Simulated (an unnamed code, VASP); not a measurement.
# Fe in VASP and in the unnamed code

```
Fe
1.0
     4.00414    0.00000    0.00000
    -2.00207    3.46769    0.00000
     0.00000    0.00000   18.45200
Fe
4
Direct
  0.00000 0.00000 0.43891
  0.33333 0.66667 0.48944
  0.66667 0.33333 0.51056
  0.00000 0.00000 0.56109
```

Alike in both runs: functional PBE; k mesh 11 × 11 × 1; occupations fermi-dirac, width 0.1 eV; collinear spin.

The unnamed code relaxed the structure, and its values are those at the end. VASP's run is a single point on that final structure, the one shown.

|  | VASP | unnamed code |
| --- | --- | --- |
| version | VASP 6.6.1 | unnamed code |
| potentials or method | VASP PAW PBE potentials, release 64 (Fe) | PAW with the unnamed code's default frozen-core files, scalar-relativistic |
| plane-wave cutoff (eV) | 520 | 420 |
| valence electrons in the cell | 32 | 64 |

```csv
,VASP,unnamed code,unnamed code less VASP
rms of the force components (eV/Å),0.019,0.001,-0.0184
net moment per atom (μB),2.70,2.69,-0.005
size of the moment on the site where the two differ most (μB),2.91,2.84,-0.062
```

Site moments also hang on the region over which each program counts them. The functional is the same, so the differences come from potentials, cutoffs and numerics. VASP's potentials hold 32 valence electrons a cell and the unnamed code's 64, so a difference there can come from the potentials and not from the codes. The unnamed code's warnings: stress scf threshold loose, xc potential rough in thin density.

Run times:

|  | VASP | unnamed code |
| --- | --- | --- |
| wall time | not given | 58 s |
| run on | 1 core | 2 threads |
| processor | Intel Xeon 6975P-C | Intel Xeon 6975P-C (Granite Rapids) |
| launch command | `mpirun -np 1 vasp_std > vasp.out` | `dft run input.yaml --threads 2 --pin off --max-ram 6144MiB --backend cpu --events-out ev --progress --plain --runs-dir out` |

Each time is that of a single run on a shared host, so it is rough. The unnamed code's time covers its whole relaxation, of 5 steps. The unnamed code was a development build. These times show the scale of the cost.
